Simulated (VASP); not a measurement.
A run of VASP 6.6.1 is set up as follows.

File INCAR:

```
SYSTEM = Cr
PREC = Accurate
ENCUT = 520
EDIFF = 1E-7
ISMEAR = -1
SIGMA = 0.1
LREAL = .FALSE.
LASPH = .TRUE.
NELM = 60
ALGO = Normal
ISIF = 2
LWAVE = .FALSE.
LCHARG = .TRUE.
GGA = PE
LELF = .TRUE.
LVHAR = .TRUE.
NBANDS = 19
```

File KPOINTS:

```
Automatic mesh
0
G
  17 17 9
  0 0 0
```

POSCAR

```
Cr
1.0
    2.4262994230      0.0000000000      0.0000000000
   -1.2131497115      2.1012369375      0.0000000000
    0.0000000000      0.0000000000      4.3048677147
Cr
2
Direct
    0.3333333333      0.6666666667      0.2500000000
    0.6666666667      0.3333333333      0.7500000000
```

Potentials or basis: VASP PAW PBE potentials, release 64 (Cr_pv).

Command:

```sh
$ cat potpaw_PBE.64/Cr_pv/POTCAR > POTCAR
$ mpirun -np 1 vasp_std > vasp.out
```

**Question.** What does it give for the band gap on the k mesh?

**Answer.** Zero (band 12 reaches 12.54 eV, above the bottom of band 13 at 11.19 eV).

**Question.** Predict the pressure.

**Answer.** 22.7 GPa.

Caveat: the run has no spin polarisation. Spin polarisation is off, so any magnetic state and its effect on volume and gap are missing.

Cost: the PBE single point behind this (2 atoms in its input) needed 28 s of wall time on one MPI rank of Intel Xeon Platinum 8559C (Emerald Rapids). The host was shared with other jobs, which can slow a run.
